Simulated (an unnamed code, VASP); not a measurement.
**One calculation of MgO, two programs**

File INCAR:

```
  ALGO = Normal
  EDIFF = 1E-6
  ENCUT = 840
  GGA = CA
  GGA_COMPAT = False
  ISIF = 2
  ISMEAR = 0
  LASPH = True
  LCHARG = False
  LREAL = False
  LWAVE = False
  NBANDS = 15
  NELM = 120
  PREC = Accurate
  SIGMA = 0.02
```

The input KPOINTS:

```
k-points
0
Gamma
  10 10 10
```

POSCAR

```
MgO
1.0
    0.0000000000      2.0159630634      2.0159630634
    2.0159630634      0.0000000000      2.0159630634
    2.0159630634      2.0159630634      0.0000000000
Mg O
1 1
Direct
    0.0000000000      0.0000000000      0.0000000000
    0.5000000000      0.5000000000      0.5000000000
```

Input for the unnamed code:

```yaml
crystal:
  lattice:
    - [0.0, 2.0159630634, 2.0159630634]
    - [2.0159630634, 0.0, 2.0159630634]
    - [2.0159630634, 2.0159630634, 0.0]
  atoms:
    - { symbol: Mg, position: [0.0, 0.0, 0.0] }
    - { symbol: O, position: [0.5, 0.5, 0.5] }
basis:
  ecutwfc: 420
kpoints:
  mp_grid: { grid: [10, 10, 10] }
hamiltonian:
  xc: lda
  pseudopotentials: { kind: paw, paw: { folder: soft_1 } }
scf:
  occupations: { method: gaussian, width: 0.02 }
output:
  forces: true
  stress: true
  eigenvalues: true
```

Alike in both runs: task single point; functional LDA; k mesh 10 × 10 × 10; occupations gaussian, width 0.02 eV; no spin polarisation.

|  | VASP | unnamed code |
| --- | --- | --- |
| version | VASP 6.6.1 | unnamed code |
| potentials or method | VASP PAW LDA potentials, release 64 (Mg_sv, O) | scalar-relativistic, plane waves, PAW |
| plane-wave cutoff (eV) | 840 | 420 |
| valence electrons in the cell | 16 | 16 |

|  | VASP | unnamed code | unnamed code less VASP |
| --- | --- | --- | --- |
| gap on the k mesh at the Fermi level (eV) | 6.05 | 6.05 | -0.004 |
| least direct gap on the mesh (eV) | 6.05 | 6.05 | -0.004 |
| pressure (GPa) | 20.6 | 19.7 | -0.87 |

The unnamed code warns that its potentials were made for another functional, while VASP's fit it. LDA's correlation is that of Perdew and Zunger in VASP and of Perdew and Wang (1992) in the unnamed code.

How long it took:

- unnamed code: 0.21 s of wall time on 4 threads of an Intel Xeon 6975P-C (Granite Rapids), started by `dft run input.yaml --threads 4 --pin off --max-ram 10240MiB --backend cpu --events-out ev --progress --plain --runs-dir out`.

Each time is that of a single run on a host shared with other jobs, which can slow it. A time includes anything else that the run computed. The unnamed code was a development build.
